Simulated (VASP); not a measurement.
# InP (Fm-3m) in VASP: further runs

The runs below take InP through relaxation of cell and atoms, single point, with PBE.

Everything below comes from runs of VASP 6.6.1. Logs are shortened: lines on timing, memory, paths and dates and some standing lists are left out, and cuts for length are marked.

**1. The cell of the first run**

Symmetry: Fm-3m, No. 225, cubic system. Conventional cell: a = 5.540 Å, b = 5.540 Å, c = 5.540 Å, α = 90.00°, β = 90.00°, γ = 90.00°. Within 3.7 Å of In (site symmetry m-3m) lie 6 P at 2.77 Å. P (site symmetry m-3m) has 6 In at 2.77 Å within 3.7 Å.

**2. Relaxation of cell and atoms, PBE**

The input, INCAR:

```
PREC = Accurate ; ENCUT = 600
EDIFF = 1E-7 ; ISMEAR = -1
SIGMA = 0.15 ; LREAL = False
LASPH = True ; NELM = 100
ALGO = Normal ; ISIF = 3
LWAVE = False ; LCHARG = False
GGA = PE ; IBRION = 2
NSW = 80 ; EDIFFG = -0.001
```

The input, KPOINTS:

```
Automatic mesh
0
Gamma
  14 14 14
```

The input, POSCAR:

```
InP
1.0
    0.0000000000      2.7701604156      2.7701604156
    2.7701604156      0.0000000000      2.7701604156
    2.7701604156      2.7701604156      0.0000000000
In P
1 1
Direct
    0.0000000000      0.0000000000      0.0000000000
    0.5000000000      0.5000000000      0.5000000000
```

Potentials or basis: VASP PAW PBE potentials, release 64 (In_d, P).

Run with:

```
> cat potpaw_PBE.64/In_d/POTCAR potpaw_PBE.64/P/POTCAR > POTCAR
> mpirun -np 1 vasp_std > vasp.out
```

OUTCAR:

```text
PREC = Accurate
   ENCUT = 600
   EDIFF = 1E-7
   ISMEAR = -1
   LREAL = False
   LASPH = True
   NELM = 100
   ISIF = 3
   GGA = PE
   IBRION = 2
   NSW = 80
   EDIFFG = -0.001

 ion  position               nearest neighbor table
   1  0.000  0.000  0.000-   2 2.77   2 2.77   2 2.77   2 2.77   2 2.77   2 2.77
   2  0.500  0.500  0.500-   1 2.77   1 2.77   1 2.77   1 2.77   1 2.77   1 2.77

  LATTYP: Found a face centered cubic cell.
 ALAT       =     5.5403208312

  Lattice vectors:

 A1 = (   0.0000000000,   2.7701604156,   2.7701604156)
 A2 = (   2.7701604156,   0.0000000000,   2.7701604156)
 A3 = (   2.7701604156,   2.7701604156,   0.0000000000)

Analysis of symmetry for initial positions (statically):
=====================================================================
 Subroutine PRICEL returns:
 Original cell was already a primitive cell.

 Routine SETGRP: Setting up the symmetry group for a
 face centered cubic supercell.

 Subroutine GETGRP returns: Found 48 space group operations
 (whereof 48 operations were pure point group operations)
 out of a pool of 48 trial point group operations.

The static configuration has the point symmetry O_h .

Analysis of symmetry for dynamics (positions and initial velocities):
=====================================================================
 Subroutine PRICEL returns:
 Original cell was already a primitive cell.

 Routine SETGRP: Setting up the symmetry group for a
 face centered cubic supercell.

 Subroutine GETGRP returns: Found 48 space group operations
 (whereof 48 operations were pure point group operations)
 out of a pool of 48 trial point group operations.

The dynamic configuration has the point symmetry O_h .

 Subroutine INISYM returns: Found 48 space group operations
 (whereof 48 operations are pure point group operations),
 and found     1 'primitive' translations

----------------------------------------------------------------------------------------

                                     Primitive cell

  volume of cell :      42.5153

  direct lattice vectors                    reciprocal lattice vectors
     0.000000000  2.770160416  2.770160416    -0.180494962  0.180494962  0.180494962
     2.770160416  0.000000000  2.770160416     0.180494962 -0.180494962  0.180494962
     2.770160416  2.770160416  0.000000000     0.180494962  0.180494962 -0.180494962

  length of vectors
     3.917598430  3.917598430  3.917598430     0.312626445  0.312626445  0.312626445

  position of ions in fractional coordinates (direct lattice)
[... 101 lines left out ...]
  Fermi-wavevector in a.u.,A,eV,Ry     =   1.229280  2.323002 20.560156  1.511129
  Thomas-Fermi vector in A             =   2.364173
   LORBIT       =      0    0 simple, 1 ext, 2 COOP (PROOUT), +10 PAW based schemes
   GGA     = PE    functional components
   LHFCALC =     F    Hartree Fock is set to
   AEXX    =    0.0000 exact exchange contribution
   IVDW    =     0    specifies the selected vdW correction
   LEPSILON=     F    determine dielectric tensor
   LRPA    =     F    only Hartree local field effects (RPA)
 conjugate gradient relaxation of ions
 non-spin polarized calculation
  energy-cutoff  :      600.00
  volume of cell :       42.52
 maximum number of plane-waves:      1435
   NGX = 15   NGY = 15   NGZ = 15

--------------------------------------- Ionic step        1  -------------------------------------------

 number of electron      17.9999998 magnetization

 Free energy of the ion-electron system (eV)
  ---------------------------------------------------
  ext. energy  EPLUGINS =         0.00000000
  ---------------------------------------------------
  free energy    TOTEN  =        -7.95445252 eV

  energy without entropy =       -7.88372923  energy(sigma->0) =       -7.91909088

------------------------ aborting loop because EDIFF is reached ----------------------------------------

  FORCE on cell =-STRESS in cart. coord.  units (eV):
  Direction    XX          YY          ZZ          XY          YZ          ZX
  --------------------------------------------------------------------------------------
  -------------------------------------------------------------------------------------
  Total        0.0381131      0.0381131      0.0381131     -0.0000000      0.0000000     -0.0000000
  in kB        1.4362837      1.4362837      1.4362837     -0.0000000      0.0000000     -0.0000000
  external PRESSURE =       1.4362837 kB  Pullay stress =       0.0000000 kB
[... 59 lines left out ...]
--------------------------------------- Ionic step        3  -------------------------------------------

 number of electron      17.9999998 magnetization

 Free energy of the ion-electron system (eV)
  ---------------------------------------------------
  ext. energy  EPLUGINS =         0.00000000
  ---------------------------------------------------
  free energy    TOTEN  =        -7.95449373 eV

  energy without entropy =       -7.88360177  energy(sigma->0) =       -7.91904775

 E-fermi :   7.0237     XC(G=0): -10.3798

 val. band max:        7.0190431227   @ k =  -0.1429   0.0714   0.0000
 cond. band min:       7.0804198163   @ k =  -0.4286   0.0714   0.0000
 fundamental gap:      0.0613766936
 Fermi energy:         7.0237314895

 k-point     1 :       0.0000    0.0000    0.0000
  band No.  band energies     occupation
      1      -7.2108      2.00000
      2      -7.2108      2.00000
      3      -7.1912      2.00000
      4      -7.1912      2.00000
      5      -7.1912      2.00000
      6      -4.9915      2.00000
      7       6.7137      1.77529
      8       6.7137      1.77529
      9       6.7137      1.77529
     10       7.4911      0.08491
     11      14.0949      0.00000
     12      14.0949      0.00000
     13      14.0949      0.00000
[... 354 lines left out ...]
  band No.  band energies     occupation
      1      -7.2893      2.00000
      2      -7.2128      2.00000
      3      -7.2035      2.00000
      4      -7.1524      2.00000
      5      -7.1389      2.00000
      6      -4.0579      2.00000
      7       3.2361      2.00000
      8       6.0133      1.99763
      9       6.2943      1.98466
     10       9.2864      0.00000
     11      11.5165      0.00000
     12      12.6445      0.00000
     13      13.4398      0.00000

 [... further k-points ...]

------------------------ aborting loop because EDIFF is reached ----------------------------------------

  FORCE on cell =-STRESS in cart. coord.  units (eV):
  Direction    XX          YY          ZZ          XY          YZ          ZX
  --------------------------------------------------------------------------------------
  -------------------------------------------------------------------------------------
  Total        0.0001204      0.0001204      0.0001204      0.0000000      0.0000000      0.0000000
  in kB        0.0045274      0.0045274      0.0045274      0.0000000      0.0000000      0.0000000
  external PRESSURE =       0.0045274 kB  Pullay stress =       0.0000000 kB
[... 17 lines left out ...]
  FREE ENERGIE OF THE ION-ELECTRON SYSTEM (eV)
  ---------------------------------------------------
  free  energy   TOTEN  =        -7.9544937299 eV

  energy  without entropy=       -7.8836017653  energy(sigma->0) =       -7.91904775

 reached required accuracy - stopping structural energy minimisation
```

OSZICAR:

```text
N       E                     dE             d eps       ncg     rms          rms(c)
DAV:   1     0.115703960332E+03    0.11570E+03   -0.94451E+03  2717   0.180E+03
DAV:   2    -0.379067790893E+00   -0.11608E+03   -0.11290E+03  2819   0.357E+02
[... 23 lines left out ...]
DAV:   1    -0.795456110418E+01   -0.72255E-04   -0.17839E-03  3599   0.904E-01    0.538E-02
DAV:   2    -0.795450160252E+01    0.59502E-04   -0.12164E-04  3554   0.271E-01    0.194E-02
DAV:   3    -0.795449218048E+01    0.94220E-05   -0.30920E-05  3609   0.126E-01    0.101E-02
DAV:   4    -0.795449260856E+01   -0.42808E-06   -0.10402E-06  2849   0.110E-02    0.667E-03
DAV:   5    -0.795449333013E+01   -0.72156E-06   -0.99424E-08  2059   0.405E-03    0.217E-03
DAV:   6    -0.795449379597E+01   -0.46584E-06   -0.79507E-08  1457   0.322E-03    0.671E-04
DAV:   7    -0.795449372993E+01    0.66036E-07   -0.16489E-08  1442   0.191E-03
   3 F= -.79544937E+01 E0= -.79190477E+01  d E =-.412100E-04
```

It took 46 s on 1 thread of Intel Xeon 6975P-C (Granite Rapids), shared host; peak memory 0.23 GiB.

Results:

```yaml
Free_energy: -7.9545 eV
Relaxed_volume: 21.30 Å³/atom
Relaxed_cell: a = 3.920 Å, b = 3.920 Å, c = 3.920 Å, α = 60.00°, β = 60.00°, γ = 60.00°
Space_group_after_relaxing_to_0.1_Å: Fm-3m (No. 225)
Energy_gained_by_relaxing: 0.0 meV/atom
Ionic_steps: 3
Pressure_after_relaxing: 0.0 GPa
Band_gap_on_the_k_mesh: zero (bands 9 and 10 overlap by 2.62 eV)
```

Final structure:
```
In P
1.0
     0.00000    2.77209    2.77209
     2.77209    0.00000    2.77209
     2.77209    2.77209    0.00000
In P
1 1
Direct
  0.00000 0.00000 0.00000
  0.50000 0.50000 0.50000
```

Caveat: spin-orbit coupling is left out, which moves the levels of the heavy elements.

**3. Single point, PBE**

The input, INCAR:

```
SYSTEM = InP
PREC = Accurate
ENCUT = 520
EDIFF = 1E-6
ISMEAR = 0
SIGMA = 0.15
LREAL = .False.
LASPH = .True.
NELM = 80
ALGO = Normal
ISIF = 2
LWAVE = .False.
LCHARG = .False.
GGA = PE
NBANDS = 16
```

The input, KPOINTS:

```
regular mesh
0
Gamma
  18 18 18
  0 0 0
```

The input, POSCAR:

```
InP
1.0
    0.0000000000      2.7701604146      2.7701604146
    2.7701604146      0.0000000000      2.7701604146
    2.7701604146      2.7701604146      0.0000000000
In P
1 1
Direct
    0.0000000000      0.0000000000      0.0000000000
    0.5000000000      0.5000000000      0.5000000000
```

Potentials or basis: VASP PAW PBE potentials, release 64 (In_d, P).

Run with:

```
> cat potpaw_PBE.64/In_d/POTCAR potpaw_PBE.64/P/POTCAR > POTCAR
> mpirun -np 1 vasp_std > vasp.out
```

It took 3.4 min on 1 thread of AMD EPYC 7R13, shared host; peak memory 0.27 GiB.

The run converged. Its results:

- Free energy: -7.9213 eV
- Pressure: 0.0 GPa
- Band gap on the k mesh: zero (bands 9 and 10 overlap by 2.63 eV)

Levels at points of the mesh, in eV from the Fermi level:
```
           k point  band 5  band 6  band 7  band 8  band 9  band 10  band 11  band 12  band 13  band 14
(0.00, 0.00, 0.00)  -14.19  -12.00   -0.28   -0.28   -0.28     0.51     7.10     7.10     7.10     8.47
(0.50, 0.00, 0.00)  -14.11   -9.93   -6.62    0.14    0.14     2.49     3.41     3.41     5.19    11.10
(0.50, 0.50, 0.00)  -14.08   -8.84   -4.93   -2.50   -2.33    -2.33     3.85     9.86     9.86    10.15
```

Caveat: spin-orbit coupling is left out, which moves the levels of the heavy elements.

**4. Single point, PBE**

The input, INCAR:

```
PREC = Accurate
ENCUT = 520
EDIFF = 1E-6
ISMEAR = 0
SIGMA = 0.15
LREAL = F
LASPH = T
NELM = 80
ALGO = Normal
ISIF = 2
LWAVE = F
LCHARG = F
GGA = PE
NBANDS = 46
```

The input, KPOINTS:

```
Automatic mesh
0
Gamma
  12 12 12
```

The input, POSCAR:

```
InP
1.0
    5.5403208292      0.0000000000      0.0000000000
    0.0000000000     -5.5403208292      0.0000000000
    0.0000000000      0.0000000000     -5.5403208292
In P
4 4
Direct
    0.0000000000      1.0000000000      1.0000000000
    0.5000000000      0.5000000000      1.0000000000
    0.5000000000      1.0000000000      0.5000000000
    0.0000000000      0.5000000000      0.5000000000
    0.5000000000      0.0000000000      0.0000000000
    0.0000000000      0.5000000000      0.0000000000
    0.0000000000      0.0000000000      0.5000000000
    0.5000000000      0.5000000000      0.5000000000
```

Run with:

```
> cat potpaw_PBE.64/In_d/POTCAR potpaw_PBE.64/P/POTCAR > POTCAR
> mpirun -np 1 vasp_std > vasp.out
```

Wall time 17 min (1 thread of AMD EPYC 7R13, shared host); peak memory 0.59 GiB.

It converged, with:

* Free energy: -31.6790 eV
* Pressure: -0.1 GPa
* Band gap on the k mesh: zero (bands 36 and 37 overlap by 1.60 eV)

Levels at points of the mesh, in eV from the Fermi level:
| k point | band 32 | band 33 | band 34 | band 35 | band 36 | band 37 | band 38 | band 39 | band 40 | band 41 |
| --- | --- | --- | --- | --- | --- | --- | --- | --- | --- | --- |
| (0.00, 0.00, 0.00) | -2.35 | -2.35 | -2.35 | -2.35 | -2.35 | -0.30 | -0.30 | -0.30 | 0.49 | 3.82 |
| (0.50, 0.00, 0.00) | -3.19 | -1.43 | -1.43 | -1.43 | -1.43 | 1.01 | 1.01 | 2.36 | 2.36 | 4.56 |
| (0.50, 0.50, 0.00) | -2.87 | -0.14 | -0.14 | -0.14 | -0.14 | 2.28 | 2.28 | 2.28 | 2.28 | 4.36 |
| (0.50, 0.50, 0.50) | 0.12 | 0.12 | 0.12 | 0.12 | 0.12 | 2.47 | 2.47 | 2.47 | 2.47 | 3.39 |

Caveat: spin-orbit coupling is left out, which moves the levels of the heavy elements.

**5. Summary**

| task | cell | k mesh | cutoff (eV) | smearing | gap on the mesh (eV) | pressure (GPa) |
| --- | --- | --- | --- | --- | --- | --- |
| relaxation of cell and atoms | relaxed from a = 3.918 Å, angles 60.0°, 2 atoms, atomic positions A | 14 × 14 × 14 | 600 | fermi-dirac 0.15 eV | none | 0.0 |
| single point | a = 3.918 Å, angles 60.0°, 2 atoms, atomic positions A | 18 × 18 × 18 | 520 | gaussian 0.15 eV | none | 0.0 |
| single point | a = 5.540 Å, 8 atoms, atomic positions B | 12 × 12 × 12 | 520 | gaussian 0.15 eV | none | -0.1 |

Alike in all rows: level PBE; potentials or basis VASP PAW PBE potentials, release 64 (In_d, P); no spin polarisation.

Caveats: spin-orbit coupling is left out, which moves the levels of the heavy elements.

Total energies depend on the potentials used, so only differences within one code and one set of settings carry meaning.

The gap in the log of VASP goes by the Fermi energy; the results here count the filled bands.